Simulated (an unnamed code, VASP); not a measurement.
Two plane-wave programs on ZnCdC4N4

```
CELL_PARAMETERS angstrom
6.18726 0.00000 0.00000
0.00000 6.18726 0.00000
0.00000 0.00000 6.18726
ATOMIC_POSITIONS crystal
Zn 0.00000 0.00000 0.00000
Cd 0.50000 0.50000 0.50000
C 0.18746 0.18746 0.18746
C 0.18746 0.81254 0.81254
C 0.81254 0.18746 0.81254
C 0.81254 0.81254 0.18746
N 0.29600 0.29600 0.29600
N 0.29600 0.70400 0.70400
N 0.70400 0.29600 0.70400
N 0.70400 0.70400 0.29600
```

Alike in both runs: functional PBE; k mesh 4 × 4 × 4; occupations gaussian, width 0.1 eV; no spin polarisation.

The unnamed code relaxed the structure, and its values are those at the end. VASP's run is a single point on that final structure, the one shown.

|  | VASP | unnamed code |
| --- | --- | --- |
| version | VASP 6.6.1 | unnamed code |
| potentials or method | VASP PAW PBE potentials, release 64 (Zn, Cd, C, N) | scalar-relativistic, plane waves, PAW |
| plane-wave cutoff (eV) | 520 | 420 |
| valence electrons in the cell | 60 | 68 |

VASP gave:

- gap on the k mesh at the Fermi level (eV): 6.06
- least direct gap on the mesh (eV): 6.16
- pressure (GPa): 0.6
- rms of the force components (eV/Å): 0.186

Problem. Estimate the unnamed code's values.

Solution. gap on the k mesh at the Fermi level (eV): 6.06; least direct gap on the mesh (eV): 6.16; pressure (GPa): 0.1; rms of the force components (eV/Å): 0.006.

One of these differences is far larger than is usual between the two programs; its cause wasn't traced. VASP's potentials hold 60 valence electrons a cell and the unnamed code's 68, so a difference there can come from the potentials and not from the codes.

Noted on VASP's run: the standard files for N, O and F lose accuracy on very short bonds.

How long it took:

|  | unnamed code | VASP |
| --- | --- | --- |
| wall time | 51 s | not given |
| run on | 1 thread | 1 core |
| processor | Intel Xeon Platinum 8259CL (Skylake/Cascade Lake) | virtual AMD Turin |
| launch command | `dft run input.yaml --threads 1 --pin off --max-ram 2560MiB --backend cpu --events-out ev --progress --plain --runs-dir out` | `mpirun -np 1 vasp_std > vasp.out` |

Each run was timed once on a shared host, so it is rough. The unnamed code's time covers its whole relaxation, of 6 steps. The unnamed code was a development build.
